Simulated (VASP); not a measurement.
# AlP (F-43m) in VASP: notebook, part 2 of 2

VASP 6.6.1. Earlier steps stand in the parts before.

### Step 4. Single point, PBE

This run uses another cell than the first one, of 20.25 Å³/atom.

Input file INCAR:

```
PREC = Accurate
ENCUT = 500
EDIFF = 1E-6
ISMEAR = -1
SIGMA = 0.05
LREAL = F
LASPH = T
NELM = 120
ALGO = Normal
ISIF = 2
LWAVE = F
LCHARG = F
GGA = PE
NBANDS = 11
GGA_COMPAT = F
```

Input file KPOINTS:

```
Automatic mesh
0
Gamma
  4 4 4
```

Input file POSCAR:

```
AlP
1.0
    0.0000000000      2.7255000000      2.7255000000
    2.7255000000      0.0000000000      2.7255000000
    2.7255000000      2.7255000000      0.0000000000
P Al
1 1
Direct
    0.7500000000      0.7500000000      0.7500000000
    0.0000000000      0.0000000000      0.0000000000
```

Potentials or basis: VASP PAW PBE potentials, release 64 (P, Al).

Launch:

```sh
$ cat potpaw_PBE.64/P/POTCAR potpaw_PBE.64/Al/POTCAR > POTCAR
$ mpirun -np 1 vasp_std > vasp.out
```

OUTCAR:

```text
PREC = Accurate
   ENCUT = 500
   EDIFF = 1E-6
   ISMEAR = -1
   LREAL = F
   LASPH = T
   NELM = 120
   ISIF = 2
   GGA = PE

 ion  position               nearest neighbor table
   1  0.750  0.750  0.750-   2 2.36   2 2.36   2 2.36   2 2.36
   2  0.000  0.000  0.000-   1 2.36   1 2.36   1 2.36   1 2.36

  LATTYP: Found a face centered cubic cell.
 ALAT       =     5.4510000000

  Lattice vectors:

 A1 = (   0.0000000000,   2.7255000000,   2.7255000000)
 A2 = (   2.7255000000,   0.0000000000,   2.7255000000)
 A3 = (   2.7255000000,   2.7255000000,   0.0000000000)

Analysis of symmetry for initial positions (statically):
=====================================================================
 Subroutine PRICEL returns:
 Original cell was already a primitive cell.

 Routine SETGRP: Setting up the symmetry group for a
 face centered cubic supercell.

 Subroutine GETGRP returns: Found 24 space group operations
 (whereof 24 operations were pure point group operations)
 out of a pool of 48 trial point group operations.

The static configuration has the point symmetry T_d .
[... 151 lines left out ...]
  band No.  band energies     occupation
      1      -6.8746      2.00000
      2       4.6644      2.00000
      3       4.6644      2.00000
      4       4.6644      2.00000
      5       8.0069      0.00000
      6       9.2078      0.00000
      7       9.2078      0.00000
      8       9.2078      0.00000
      9      13.4828      0.00000
     10      13.4828      0.00000
     11      14.9705      0.00000
[... 85 lines left out ...]
 k-point     8 :      -0.2500    0.5000    0.2500
  band No.  band energies     occupation
      1      -4.4533      2.00000
      2      -0.2844      2.00000
      3       1.4638      2.00000
      4       1.8214      2.00000
      5       8.9759      0.00000
      6      10.6169      0.00000
      7      10.7976      0.00000
      8      11.0415      0.00000
      9      15.9771      0.00000
     10      16.6379      0.00000
     11      18.0098      0.00000

------------------------ aborting loop because EDIFF is reached ----------------------------------------

  FORCE on cell =-STRESS in cart. coord.  units (eV):
  Direction    XX          YY          ZZ          XY          YZ          ZX
  --------------------------------------------------------------------------------------
  -------------------------------------------------------------------------------------
  Total        0.7736444      0.7736444      0.7736444      0.0000000      0.0000000      0.0000000
  in kB       30.6114162     30.6114162     30.6114162      0.0000000      0.0000000      0.0000000
  external PRESSURE =      30.6114162 kB  Pullay stress =       0.0000000 kB

 VOLUME and BASIS-vectors are now :
 -----------------------------------------------------------------------------
  energy-cutoff  :      500.00
  volume of cell :       40.49
      direct lattice vectors                 reciprocal lattice vectors
     0.000000000  2.725500000  2.725500000    -0.183452578  0.183452578  0.183452578
     2.725500000  0.000000000  2.725500000     0.183452578 -0.183452578  0.183452578
     2.725500000  2.725500000  0.000000000     0.183452578  0.183452578 -0.183452578

 POSITION                                       TOTAL-FORCE (eV/Angst)
 -----------------------------------------------------------------------------------
      4.08825      4.08825      4.08825         0.000000      0.000000      0.000000
      0.00000      0.00000      0.00000        -0.000000     -0.000000     -0.000000
 -----------------------------------------------------------------------------------
    total drift:                                0.000000      0.000000      0.000000

  FREE ENERGIE OF THE ION-ELECTRON SYSTEM (eV)
  ---------------------------------------------------
  free  energy   TOTEN  =       -10.2706083566 eV

  energy  without entropy=      -10.2706083265  energy(sigma->0) =      -10.27060834
```

OSZICAR:

```text
N       E                     dE             d eps       ncg     rms          rms(c)
DAV:   1     0.130913750520E+02    0.13091E+02   -0.29432E+03   176   0.532E+02
DAV:   2    -0.964403079610E+01   -0.22735E+02   -0.21648E+02   246   0.966E+01
DAV:   3    -0.106403106603E+02   -0.99628E+00   -0.99099E+00   220   0.173E+01
DAV:   4    -0.106497750219E+02   -0.94644E-02   -0.94634E-02   205   0.208E+00
DAV:   5    -0.106499261721E+02   -0.15115E-03   -0.15115E-03   231   0.259E-01    0.458E+00
DAV:   6    -0.103175979011E+02    0.33233E+00   -0.64516E-01   191   0.302E+00    0.294E+00
DAV:   7    -0.102696192467E+02    0.47979E-01   -0.24633E-01   206   0.203E+00    0.150E+00
DAV:   8    -0.102705150544E+02   -0.89581E-03   -0.17420E-02   197   0.646E-01    0.248E-01
DAV:   9    -0.102704123388E+02    0.10272E-03   -0.87023E-04   203   0.161E-01    0.101E-01
DAV:  10    -0.102706039601E+02   -0.19162E-03   -0.28564E-04   194   0.892E-02    0.130E-02
DAV:  11    -0.102706075882E+02   -0.36281E-05   -0.24263E-05   223   0.228E-02    0.112E-02
DAV:  12    -0.102706083566E+02   -0.76843E-06   -0.13106E-06   225   0.676E-03
   1 F= -.10270608E+02 E0= -.10270608E+02  d E =-.300653E-07
```

stdout:

```text
POSCAR found type information on POSCAR P Al
 POSCAR found :  2 types and       2 ions
 scaLAPACK will be used
 LDA part: xc-table for (Slater+PW92), standard interpolation
 POSCAR, INCAR and KPOINTS ok, starting setup
 FFT: planning ... GRIDC
 FFT: planning ... GRID_SOFT
 FFT: planning ... GRID
 WAVECAR not read
 entering main loop
```

Wall time 6.2 s (1 thread of Intel Xeon 8259CL, shared host); peak memory 0.14 GiB.

Results:

```yaml
Free_energy: -10.2706 eV
Pressure: 3.1 GPa
Band_gap_on_the_k_mesh: 1.55 eV (least direct gap 3.34 eV)
```

Levels at points of the mesh, in eV from the valence-band top:
```csv
k point,band 1,band 2,band 3,band 4,band 5,band 6,band 7,band 8
"(0.00, 0.00, 0.00)",-11.54,0.00,0.00,0.00,3.34,4.54,4.54,4.54
"(0.50, 0.00, 0.00)",-9.84,-5.57,-0.77,-0.77,2.82,4.80,4.80,8.27
"(0.50, 0.50, 0.00)",-9.17,-5.34,-2.12,-2.12,1.55,2.44,11.10,11.10
```

Caveat: the k points lie up to 0.50 Å⁻¹ apart. A hybrid or GW would open this gap; PBE tends to underestimate it.

### Step 5. Single point, PBEsol (19.03 Å³/atom)

This run uses another cell than the first one, of 19.03 Å³/atom.

Input file INCAR:

```
ALGO     = Normal         # electronic algorithm
EDIFF    = 1E-6           # SCF threshold, eV
ENCUT    = 500            # plane-wave cutoff, eV
GGA      = PS             # functional
GGA_COMPAT= F            
ISIF     = 2              # what is computed and relaxed
ISMEAR   = -1             # smearing method
LASPH    = T              # aspherical terms in the spheres
LCHARG   = F              # write CHGCAR
LREAL    = F              # projectors in reciprocal space
LWAVE    = F              # write WAVECAR
NBANDS   = 11             # bands
NELM     = 120            # most SCF steps
PREC     = Accurate       # precision mode
SIGMA    = 0.05           # smearing width, eV
```

Input file KPOINTS:

```
k-points
0
Gamma
  8 8 8
```

Input file POSCAR:

```
AlP
1.0
    0.0000000000      2.6698619393      2.6698619393
    2.6698619393      0.0000000000      2.6698619393
    2.6698619393      2.6698619393      0.0000000000
P Al
1 1
Direct
    0.7500000000      0.7500000000      0.7500000000
    0.0000000000      0.0000000000      0.0000000000
```

Launch:

```sh
$ cat potpaw_PBE.64/P/POTCAR potpaw_PBE.64/Al/POTCAR > POTCAR
$ mpirun -np 1 vasp_std > vasp.out
```

It took 16 s on 1 thread of Intel Xeon 8259CL, shared host; peak memory 0.15 GiB.

The run converged. Its results:

```yaml
Free_energy: -10.9325 eV
Pressure: 7.4 GPa
Band_gap_on_the_k_mesh: 1.30 eV (least direct gap 3.56 eV)
```

Levels at points of the mesh, in eV from the valence-band top:
| k point | band 1 | band 2 | band 3 | band 4 | band 5 | band 6 | band 7 | band 8 | band 9 |
| --- | --- | --- | --- | --- | --- | --- | --- | --- | --- |
| (0.00, 0.00, 0.00) | -11.93 | 0.00 | 0.00 | 0.00 | 3.77 | 4.60 | 4.60 | 4.60 | 8.88 |
| (0.50, 0.00, 0.00) | -10.06 | -5.89 | -0.81 | -0.81 | 2.98 | 4.76 | 4.76 | 8.25 | 11.73 |
| (0.50, 0.50, 0.00) | -9.32 | -5.58 | -2.26 | -2.26 | 1.30 | 2.34 | 11.56 | 11.56 | 12.36 |

Caveat: the cell stands under pressure; the PAW data sets were made with another functional, which shifts forces and pressure a little.

### Step 6. Single point, r2SCAN (19.44 Å³/atom)

This run uses another cell than the first one, of 19.44 Å³/atom.

Input file POSCAR:

```
AlP
1.0
    0.0000000000      2.6886644034      2.6886644034
    2.6886644034      0.0000000000      2.6886644034
    2.6886644034      2.6886644034      0.0000000000
P Al
1 1
Direct
    0.7500000000      0.7500000000      0.7500000000
    0.0000000000      0.0000000000      0.0000000000
```

Input file INCAR.step1:

```
PREC     = Accurate       # precision mode
ENCUT    = 550            # plane-wave cutoff, eV
ISMEAR   = -1             # smearing method
SIGMA    = 0.05           # smearing width, eV
LREAL    = False          # projectors in reciprocal space
LASPH    = True           # aspherical terms in the spheres
NELM     = 120            # most SCF steps
NBANDS   = 11             # bands
GGA      = PE             # functional
ALGO     = Normal         # electronic algorithm
EDIFF    = 1E-5           # SCF threshold, eV
LWAVE    = True           # write WAVECAR
LCHARG   = False          # write CHGCAR
GGA_COMPAT= False
```

Input file INCAR.step2:

```
PREC     = Accurate       # precision mode
ENCUT    = 550            # plane-wave cutoff, eV
EDIFF    = 1E-6           # SCF threshold, eV
ISMEAR   = -1             # smearing method
SIGMA    = 0.05           # smearing width, eV
LREAL    = False          # projectors in reciprocal space
LASPH    = True           # aspherical terms in the spheres
NELM     = 120            # most SCF steps
ALGO     = Normal         # electronic algorithm
ISIF     = 2              # what is computed and relaxed
LWAVE    = False          # write WAVECAR
LCHARG   = True           # write CHGCAR
METAGGA  = R2SCAN         # meta-GGA
LMIXTAU  = True         
LELF     = True           # ELF
LVHAR    = True         
NBANDS   = 11             # bands
ISTART   = 1            
GGA_COMPAT= False
```

Input file KPOINTS:

```
regular mesh
0
Gamma
  8 8 8
```

Potentials or basis: VASP PAW PBE potentials, release 64 (P, Al).

Launch:

```sh
$ cat potpaw_PBE.64/P/POTCAR potpaw_PBE.64/Al/POTCAR > POTCAR
$ cp INCAR.step1 INCAR
$ mpirun -np 1 vasp_std > vasp.out
$ cp INCAR.step2 INCAR
$ mpirun -np 1 vasp_std > vasp.out
```

It took 1.9 min on 1 thread of Intel Xeon 8259CL, shared host; peak memory 0.17 GiB.

Results (log left out):

| Quantity | Value |
| --- | --- |
| Free energy | -17.1761 eV |
| Pressure | 5.3 GPa |
| Band gap on the k mesh | 1.82 eV (least direct gap 4.10 eV) |

Levels at points of the mesh, in eV from the valence-band top:
```tsv
k point	band 1	band 2	band 3	band 4	band 5	band 6	band 7	band 8	band 9
(0.00, 0.00, 0.00)	-12.26	0.00	0.00	0.00	4.43	5.04	5.04	5.04	9.36
(0.50, 0.00, 0.00)	-10.40	-5.89	-0.82	-0.82	3.51	5.23	5.23	9.10	12.32
(0.50, 0.50, 0.00)	-9.66	-5.60	-2.28	-2.28	1.82	2.83	12.41	12.41	12.96
```

Caveat: the cell stands under pressure; the PAW data sets were made with another functional, which shifts forces and pressure a little.

### Step 7. Summary

```csv
task,level,cell,k mesh,cutoff (eV),smearing,tolerance level,purpose,passes,dipole correction,gap on the mesh (eV),pressure (GPa),relaxed volume (Å³/atom)
relaxation of cell and atoms,PBEsol,"relaxed from a = 3.893 Å, angles 60.0°, 2 atoms",6 × 6 × 6,380,gaussian 0.03 eV,screening,cell,2,-,1.45,0.0,20.48
relaxation of cell and atoms,PBEsol,"relaxed from a = 3.893 Å, angles 60.0°, 2 atoms",9 × 9 × 9,680,gaussian 0.03 eV,screening,cell,3,-,1.53,0.0,20.47
single point,PBE,"a = 3.854 Å, angles 60.0°, 2 atoms",4 × 4 × 4,500,fermi-dirac 0.05 eV,-,-,-,no,1.55,3.1,-
single point,PBEsol,"a = 3.776 Å, angles 60.0°, 2 atoms",8 × 8 × 8,500,fermi-dirac 0.05 eV,-,-,-,no,1.30,7.4,-
single point,r2SCAN,"a = 3.802 Å, angles 60.0°, 2 atoms",8 × 8 × 8,550,fermi-dirac 0.05 eV,-,-,-,no,1.82,5.3,-
```

Alike in all rows: potentials or basis VASP PAW PBE potentials, release 64 (P, Al); no spin polarisation.

Caveats: some runs use coarse meshes; the PAW data sets were made with another functional, which shifts forces and pressure a little (at least some runs); the cell stands under pressure (at least some runs); an odd mesh through Γ misses points on the zone boundary, where band edges can lie (at least some runs).

Total energies depend on the potentials used, so only differences within one code and one set of settings carry meaning.
